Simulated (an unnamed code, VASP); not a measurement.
One calculation of Se, two programs

```
CELL_PARAMETERS angstrom
5.64287 3.25791 1.46642
-5.64287 3.25791 1.46642
0.00000 -6.51583 1.46642
ATOMIC_POSITIONS crystal
Se 0.28066 0.16251 0.91818
Se 0.91818 0.28066 0.16251
Se 0.16251 0.91818 0.28066
Se 0.71934 0.83749 0.08182
Se 0.08182 0.71934 0.83749
Se 0.83749 0.08182 0.71934
```

Change from the starting cell: volume scaled by 0.98.

Alike in both runs: task single point; functional PBE; k mesh 6 × 6 × 6; occupations fermi-dirac, width 0.01 eV; no spin polarisation.

|  | VASP | unnamed code |
| --- | --- | --- |
| version | VASP 6.6.1 | unnamed code |
| potentials or method | VASP PAW PBE potentials, release 64 (Se), cutoff 520 eV | all-electron LAPW, scalar-relativistic |

|  | VASP | unnamed code | unnamed code less VASP |
| --- | --- | --- | --- |
| gap on the k mesh at the Fermi level (eV) | 1.23 | 1.24 | +0.013 |
| pressure (GPa) | 4.1 | 3.9 | -0.16 |
| traceless stress, the component that is largest in VASP (GPa) | -0.76 | -0.70 | +0.059 |
| rms of the force components (eV/Å) | 0.432 | 0.405 | -0.0272 |

Atom by atom the forces differ by 0.028 eV/Å (rms over components). The unnamed code ran all-electron here, and VASP with PAW potentials.

Cost of the runs:

- unnamed code: 81 s of wall time on 2 threads of an Intel Xeon Platinum 8488C (Sapphire Rapids), started by `dft run input.yaml --threads 2 --pin off --max-ram 6144MiB --backend cpu --events-out ev --progress --plain --runs-dir out`.

Each run was timed once on a host shared with other jobs, which can slow it. A time includes anything else that the run computed. The unnamed code was a development build. These times show the scale of the cost.
